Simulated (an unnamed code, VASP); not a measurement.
One calculation of ZrB2, two programs

File INCAR:

```
SYSTEM = ZrB2
PREC = Accurate
ENCUT = 520
EDIFF = 1E-7
ISMEAR = -1
SIGMA = 0.05
LREAL = .FALSE.
LASPH = .TRUE.
NELM = 60
ALGO = Normal
ISIF = 2
LWAVE = .FALSE.
LCHARG = .TRUE.
GGA = RE
LELF = .TRUE.
LVHAR = .TRUE.
NBANDS = 16
```

Contents of KPOINTS:

```
regular mesh
0
G
  6 6 4
  0 0 0
```

Contents of POSCAR:

```
ZrB2
1.0
    3.1700000000      0.0000000000      0.0000000000
   -1.5850000000      2.7453005300      0.0000000000
    0.0000000000      0.0000000000      3.5330000000
Zr B
1 2
Direct
    0.0000000000      0.0000000000      0.0000000000
    0.6666666667      0.3333333333      0.5000000000
    0.3333333333      0.6666666667      0.5000000000
```

Contents of input.yaml:

```yaml
crystal:
  lattice:
    - [3.17, 0.0, 0.0]
    - [-1.585, 2.74530053, 0.0]
    - [0.0, 0.0, 3.533]
  atoms:
    - { symbol: Zr, position: [0.0, 0.0, 0.0] }
    - { symbol: B, position: [0.6666666667, 0.3333333333, 0.5] }
    - { symbol: B, position: [0.3333333333, 0.6666666667, 0.5] }
hamiltonian:
  xc: revpbe
  pseudopotentials: { kind: paw }
kpoints:
  mp_grid: { grid: [6, 6, 4] }
  band_path:
    path:
      - [[0.0, 0.0, 0.0], [0.5, 0.0, 0.0], [0.3333333333, 0.3333333333, 0.0], [0.0, 0.0, 0.0], [0.0, 0.0, 0.5], [0.5, 0.0, 0.5], [0.3333333333, 0.3333333333, 0.5], [0.0, 0.0, 0.5]]
      - [[0.5, 0.0, 0.5], [0.5, 0.0, 0.0]]
      - [[0.3333333333, 0.3333333333, 0.0], [0.3333333333, 0.3333333333, 0.5]]
    npoints: 14
scf:
  occupations: { method: fermi_dirac, width: 0.05 }
  n_extra_bands: 7
output:
  forces: true
  stress: true
  eigenvalues: true
  fatbands: true
```

Alike in both runs: functional revPBE; k mesh 6 × 6 × 4; occupations fermi-dirac, width 0.05 eV; no spin polarisation.

```csv
,VASP,unnamed code
version,VASP 6.6.1,unnamed code
potentials or method,"VASP PAW PBE potentials, release 64 (Zr_sv, B)",unnamed-code PAW
plane-wave cutoff (eV),520,420
valence electrons in the cell,18,18
task,single point,band structure
```

|  | VASP | unnamed code | unnamed code less VASP |
| --- | --- | --- | --- |
| gap on the k mesh at the Fermi level (eV) | none | none | - |
| pressure (GPa) | 3.8 | 3.7 | -0.08 |
| traceless stress, the component that is largest in VASP (GPa) | -1.22 | -1.26 | -0.047 |

VASP's potentials were made for PBE, not for revPBE. A gap of «none» marks a metal or a gap that the smearing closes. The functional is the same, so the differences come from potentials, cutoffs and numerics.

The k mesh is coarse, so the values compare programs but aren't converged.

Time and hardware:

|  | VASP | unnamed code |
| --- | --- | --- |
| wall time | not given | 2.2 s |
| run on | 1 core | 2 threads |
| processor | Intel Xeon 6975P-C (Granite Rapids) | Arm Neoverse V1 |
| launch command | `mpirun -np 1 vasp_std > vasp.out` | `dft run input.yaml --threads 2 --pin off --max-ram 5632MiB --backend cpu --events-out ev --progress --plain --runs-dir out` |

Each time is that of a single run on a host shared with other jobs, which can slow it. A run may also have computed things that aren't shown. The unnamed code was a development build. These times show the scale of the cost.
